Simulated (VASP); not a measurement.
# Mn (P6_3/mmc) in VASP: notebook

Runs on Mn. Level: PBE. Tasks: relaxation of cell and atoms, single point.

Everything below comes from runs of VASP 6.6.1. Logs are shortened: lines on timing, memory, paths and dates and some standing lists are left out, and cuts for length are marked.

### 1 The cell of the first run

It takes space group P6_3/mmc (No. 194, hexagonal). The conventional cell has a = 2.584 Å, b = 2.584 Å, c = 4.220 Å, α = 90.00°, β = 90.00°, γ = 120.00°. Within 3.4 Å of Mn (site symmetry -6m2) lie 12 Mn at 2.58 Å.

This isn't the form of Mn at room conditions, which is a 58-atom cubic cell.

### 2 Relaxation of cell and atoms, PBE, collinear spin, ferromagnetic start

The input, INCAR:

```
SYSTEM = Mn
PREC     = Accurate       ! precision mode
ENCUT    = 500            ! plane-wave cutoff, eV
EDIFF    = 1E-7           ! SCF threshold, eV
ISMEAR   = 0              ! smearing method
SIGMA    = 0.05           ! smearing width, eV
LREAL    = .False.        ! projectors in reciprocal space
LASPH    = .True.         ! aspherical terms in the spheres
NELM     = 200            ! most SCF steps
ALGO     = Normal         ! electronic algorithm
ISIF     = 3              ! what is computed and relaxed
LWAVE    = .False.        ! write WAVECAR
LCHARG   = .False.        ! write CHGCAR
ISPIN    = 2              ! spin polarisation
MAGMOM   = 3.5 3.5        ! initial moments
LORBIT   = 11             ! projections on sites
LMAXMIX  = 4              ! l up to which the mixer works
GGA      = PE             ! functional
IBRION   = 2              ! ionic algorithm
NSW      = 80             ! ionic steps
EDIFFG   = -0.01          ! ionic threshold
GGA_COMPAT= .False.      
NELMIN   = 4
```

The input, KPOINTS:

```
regular mesh
0
Gamma
  18 18 10
  0 0 0
```

The input, POSCAR:

```
Mn
1.0
    2.5837984486      0.0000000000      0.0000000000
   -1.2918992243      2.2376350948      0.0000000000
    0.0000000000      0.0000000000      4.2202041327
Mn
2
Direct
    0.3333333333      0.6666666667      0.7500000000
    0.6666666667      0.3333333333      0.2500000000
```

Potentials or basis: VASP PAW PBE potentials, release 64 (Mn_pv).

The run is started by

```bash
$ cat potpaw_PBE.64/Mn_pv/POTCAR > POTCAR
$ mpirun -np 1 vasp_std > vasp.out
```

OUTCAR:

```text
SYSTEM = Mn
   PREC = Accurate
   ENCUT = 500
   EDIFF = 1E-7
   ISMEAR = 0
   LREAL = .False.
   LASPH = .True.
   NELM = 200
   ISIF = 3
   ISPIN = 2
   LORBIT = 11
   GGA = PE
   IBRION = 2
   NSW = 80
   EDIFFG = -0.01
   NELMIN = 4

 ion  position               nearest neighbor table
   1  0.333  0.667  0.750-   2 2.58   2 2.58   2 2.58   2 2.58   2 2.58   2 2.58
   2  0.667  0.333  0.250-   1 2.58   1 2.58   1 2.58   1 2.58   1 2.58   1 2.58

  LATTYP: Found a hexagonal cell.
 ALAT       =     2.5837984486
 C/A-ratio  =     1.6333333333

  Lattice vectors:

 A1 = (   2.5837984486,   0.0000000000,   0.0000000000)
 A2 = (  -1.2918992243,   2.2376350948,   0.0000000000)
 A3 = (   0.0000000000,   0.0000000000,   4.2202041327)

Analysis of symmetry for initial positions (statically):
=====================================================================
 Subroutine PRICEL returns:
 Original cell was already a primitive cell.

 Routine SETGRP: Setting up the symmetry group for a
 hexagonal supercell.

 Subroutine GETGRP returns: Found 24 space group operations
 (whereof 12 operations were pure point group operations)
 out of a pool of 24 trial point group operations.

The static configuration has the point symmetry D_3d.
 The point group associated with its full space group is D_6h.

Analysis of symmetry for dynamics (positions and initial velocities):
=====================================================================
 Subroutine PRICEL returns:
 Original cell was already a primitive cell.

 Routine SETGRP: Setting up the symmetry group for a
 hexagonal supercell.

 Subroutine GETGRP returns: Found 24 space group operations
 (whereof 12 operations were pure point group operations)
 out of a pool of 24 trial point group operations.

The dynamic configuration has the point symmetry D_3d.
 The point group associated with its full space group is D_6h.

Analysis of structural, dynamic, and magnetic symmetry:
=====================================================================
 Subroutine PRICEL returns:
 Original cell was already a primitive cell.

 Routine SETGRP: Setting up the symmetry group for a
 hexagonal supercell.

 Subroutine GETGRP returns: Found 24 space group operations
 (whereof 12 operations were pure point group operations)
 out of a pool of 24 trial point group operations.

The overall configuration has the point symmetry D_3d.
 The point group associated with its full space group is D_6h.

 Subroutine INISYM returns: Found 24 space group operations
 (whereof 12 operations are pure point group operations),
 and found     1 'primitive' translations

----------------------------------------------------------------------------------------

                                     Primitive cell

  volume of cell :      24.3995

[... 92 lines left out ...]
   IBRION =      2    ionic relax: 0-MD 1-quasi-New 2-CG
   NFREE  =      1    steps in history (QN), initial steepest desc. (CG)
   ISIF   =      3    stress and relaxation
   ISYM   =      2    0-nonsym 1-usesym 2-fastsym
   POTIM  = 0.5000    time-step for ionic-motion
   TEBEG  =    0.0;   TEEND  =   0.0 temperature during run
   PSTRESS=    0.0 pullay stress
   NELECT =      26.0000    total number of electrons
   NUPDOWN=      -1.0000    fix difference up-down
   EMIN   =  10.00;   EMAX   =-10.00  energy-range for DOS
   EFERMI =   0.00;   METHOD = LEGACY
   ISMEAR =     0;   SIGMA  =   0.05  broadening in eV -4-tet -1-fermi 0-gaus
   EFERMI_NEDOS =   21; number of points for ismear=-14 and -15
   IALGO  =     38    algorithm
   IMIX   =      4    mixing-type and parameters
     AMIX     =   0.40;   BMIX     =  1.00
     AMIX_MAG =   1.60;   BMIX_MAG =  1.00
  volume/ion in A,a.u.               =      12.20        82.33
  Fermi-wavevector in a.u.,A,eV,Ry     =   1.672138  3.159883 38.042516  2.796046
  Thomas-Fermi vector in A             =   2.757338
   LORBIT       =     11    0 simple, 1 ext, 2 COOP (PROOUT), +10 PAW based schemes
   GGA     = PE    functional components
   LHFCALC =     F    Hartree Fock is set to
   AEXX    =    0.0000 exact exchange contribution
   IVDW    =     0    specifies the selected vdW correction
   LEPSILON=     F    determine dielectric tensor
   LRPA    =     F    only Hartree local field effects (RPA)
 conjugate gradient relaxation of ions
 spin polarized calculation
 Gauss-broadening in eV      SIGMA  =   0.05
  energy-cutoff  :      500.00
  volume of cell :       24.40
 maximum number of plane-waves:       640
 NGX is ok and might be reduce to    20
   NGX =  9   NGY =  9   NGZ = 15

--------------------------------------- Ionic step        1  -------------------------------------------

 number of electron      25.9999987 magnetization      -0.0021726

 number of electron      25.9999987 magnetization       0.0005252

 Free energy of the ion-electron system (eV)
  ---------------------------------------------------
  ext. energy  EPLUGINS =         0.00000000
  ---------------------------------------------------
  free energy    TOTEN  =       -17.59790834 eV

  energy without entropy =      -17.59300712  energy(sigma->0) =      -17.59545773

 E-fermi :   8.6790     XC(G=0): -13.2698

 val. band max:        8.6789141816   @ k =   0.3333   0.0556   0.4000
 cond. band min:       8.6791233483   @ k =   0.3333   0.0556   0.4000
 fundamental gap:      0.0002091667
 Fermi energy:         8.6790142632

 spin component 1

 k-point     1 :       0.0000    0.0000    0.0000
  band No.  band energies     occupation
      1     -39.4254      1.00000
      2     -38.9849      1.00000
      3     -38.9849      1.00000
      4     -38.9298      1.00000
      5     -38.9180      1.00000
      6     -38.9180      1.00000
[... 1450 lines left out ...]
 number of electron      26.0000022 magnetization      -0.0000001

 number of electron      26.0000022 magnetization       0.0000001

 Free energy of the ion-electron system (eV)
  ---------------------------------------------------
  ext. energy  EPLUGINS =         0.00000000
  ---------------------------------------------------
  free energy    TOTEN  =       -17.88952868 eV

  energy without entropy =      -17.88528748  energy(sigma->0) =      -17.88740808

 E-fermi :  10.4257     XC(G=0): -14.0450

 val. band max:       10.4253335296   @ k =   0.2778   0.2778   0.5000
 cond. band min:      10.4258083493   @ k =   0.0556   0.0000   0.0000
 fundamental gap:      0.0004748197
 Fermi energy:        10.4257455603

 spin component 1

 k-point     1 :       0.0000    0.0000    0.0000
  band No.  band energies     occupation
      1     -37.8499      1.00000
      2     -37.1771      1.00000
      3     -37.1771      1.00000
      4     -37.0712      1.00000
      5     -37.0712      1.00000
      6     -37.0645      1.00000
[... 1176 lines left out ...]
  FREE ENERGIE OF THE ION-ELECTRON SYSTEM (eV)
  ---------------------------------------------------
  free  energy   TOTEN  =       -17.8895286782 eV

  energy  without entropy=      -17.8852874849  energy(sigma->0) =      -17.88740808

 reached required accuracy - stopping structural energy minimisation

 total charge

# of ion       s       p       d       tot
------------------------------------------
    1        0.428   6.402   5.164  11.994
    2        0.428   6.402   5.164  11.994
--------------------------------------------------
tot          0.857  12.804  10.328  23.988

 magnetization (x)

# of ion       s       p       d       tot
------------------------------------------
    1       -0.000  -0.000  -0.000  -0.000
    2       -0.000  -0.000  -0.000  -0.000
--------------------------------------------------
tot         -0.000  -0.000  -0.000  -0.000
```

OSZICAR:

```text
N       E                     dE             d eps       ncg     rms          rms(c)
DAV:   1     0.250454995595E+03    0.25045E+03   -0.15156E+04 18858   0.164E+03
DAV:   2    -0.940836548766E+01   -0.25986E+03   -0.25101E+03 18743   0.435E+02
[... 93 lines left out ...]
DAV:   2    -0.178896501593E+02    0.15982E-02   -0.69786E-03 19698   0.112E+00    0.876E-02
DAV:   3    -0.178895408058E+02    0.10935E-03   -0.32385E-04 19478   0.246E-01    0.332E-02
DAV:   4    -0.178895304744E+02    0.10331E-04   -0.22786E-05 19998   0.492E-02    0.306E-03
DAV:   5    -0.178895296571E+02    0.81730E-06   -0.48841E-07 19541   0.783E-03    0.190E-03
DAV:   6    -0.178895286301E+02    0.10270E-05   -0.14359E-08 10169   0.136E-03    0.144E-04
DAV:   7    -0.178895286782E+02   -0.48077E-07   -0.30203E-09  9469   0.694E-04
   9 F= -.17889529E+02 E0= -.17887408E+02  d E =-.251841E-04  mag=    -0.0000
```

CONTCAR:

```text
Mn
   1.00000000000000
     2.4808676525832443   -0.0000000000000000   -0.0000000000000000
    -1.2404338262916221    2.1484944106112915   -0.0000000000000000
     0.0000000000000000    0.0000000000000000    4.0149247975338360
  Mn
     2
Direct
     0.3333333332999970    0.6666666667000030    0.7500000000000000
     0.6666666667000030    0.3333333332999970    0.2500000000000000

  0.00000000E+00  0.00000000E+00  0.00000000E+00
  0.00000000E+00  0.00000000E+00  0.00000000E+00
```

Run time: 8.8 min. Hardware: 1 thread of Intel Xeon 6975P-C (Granite Rapids), shared host; peak memory 0.28 GiB.

What came out:

```yaml
Free_energy: -17.8895 eV
Relaxed_volume: 10.70 Å³/atom
Relaxed_cell: a = 2.481 Å, b = 2.481 Å, c = 4.015 Å, α = 90.00°, β = 90.00°, γ = 120.00°
Space_group_after_relaxing_to_0.1_Å: P6_3/mmc (No. 194)
Energy_gained_by_relaxing: 145.8 meV/atom
Ionic_steps: 9
Pressure_after_relaxing: 0.0 GPa
Band_gap_on_the_k_mesh: zero (filled and empty bands overlap)
Net_moment: 0.00 μB per cell
Valence_electrons_inside_the_program's_atomic_spheres: Mn 11.99
```

Step by step:
```
step  energy change (eV)  largest force (eV/Å)  pressure (GPa)  volume (Å³)
   1              0.0000                0.0000          -27.59        24.40
   2              0.4936                0.0000           80.82        17.71
   3             -0.2903                0.0000           -1.82        21.54
   4             -0.2911                0.0000           -0.39        21.43
   5             -0.2911                0.0000            0.34        21.38
   6             -0.2916                0.0000            0.33        21.38
   7             -0.2916                0.0000            0.33        21.38
   8             -0.2916                0.0000           -0.48        21.44
   9             -0.2916                0.0000            0.01        21.40
```

Final structure:
```yaml
crystal:
  lattice:
    - [2.48087, 0.00000, 0.00000]
    - [-1.24043, 2.14849, 0.00000]
    - [0.00000, 0.00000, 4.01492]
  atoms:
    - { symbol: Mn, position: [0.33333, 0.66667, 0.75000] }
    - { symbol: Mn, position: [0.66667, 0.33333, 0.25000] }
```

Caveat: the moments typed at the start vanished in this run.

### 3 Single point, PBE

This run uses another cell than the first one, of 10.70 Å³/atom.

The input, INCAR:

```
SYSTEM = Mn
PREC = Accurate ; ENCUT = 520
EDIFF = 1E-7 ; ISMEAR = 0
SIGMA = 0.05 ; LREAL = .FALSE.
LASPH = .TRUE. ; NELM = 60
ALGO = Fast ; ISIF = 2
LWAVE = .FALSE. ; LCHARG = .FALSE.
GGA = PE ; NBANDS = 20
```

The input, KPOINTS:

```
regular mesh
0
G
  20 20 10
  0 0 0
```

The input, POSCAR:

```
Mn
1.0
    2.4814288107      0.0000000000      0.0000000000
   -1.2407144054      2.1489803878      0.0000000000
    0.0000000000      0.0000000000      4.0135258042
Mn
2
Direct
    0.3333333333      0.6666666667      0.7500000000
    0.6666666667      0.3333333333      0.2500000000
```

Potentials or basis: VASP PAW PBE potentials, release 64 (Mn_pv).

The run is started by

```bash
$ cat potpaw_PBE.64/Mn_pv/POTCAR > POTCAR
$ mpirun -np 1 vasp_std > vasp.out
```

Run time: 2.7 min. Hardware: 1 thread of Intel Xeon 8259CL, shared host; peak memory 0.2 GiB.

Results (log left out):

```yaml
Free_energy: -17.8905 eV
Pressure: -0.1 GPa
Band_gap_on_the_k_mesh: zero (bands 13 and 14 overlap by 2.17 eV)
```

Stress tensor (GPa, compression positive):
```
-0.09  0.00  0.00
 0.00 -0.09  0.00
 0.00  0.00 -0.26
```

Levels at points of the mesh, in eV from the Fermi level:
```csv
k point,band 11,band 12,band 13,band 14,band 15,band 16
"(0.00, 0.00, 0.00)",-0.95,-0.48,-0.48,0.04,0.04,0.75
"(0.50, 0.00, 0.00)",-1.16,-0.93,-0.42,1.82,1.97,2.04
"(0.00, 0.00, 0.50)",-1.03,-1.03,-1.03,-1.03,1.19,1.19
"(0.50, 0.00, 0.50)",0.19,0.19,0.86,0.86,1.95,1.95
```

Caveat: the run has no spin polarisation. Spin polarisation is off, so any magnetic state and its effect on volume and gap are missing.
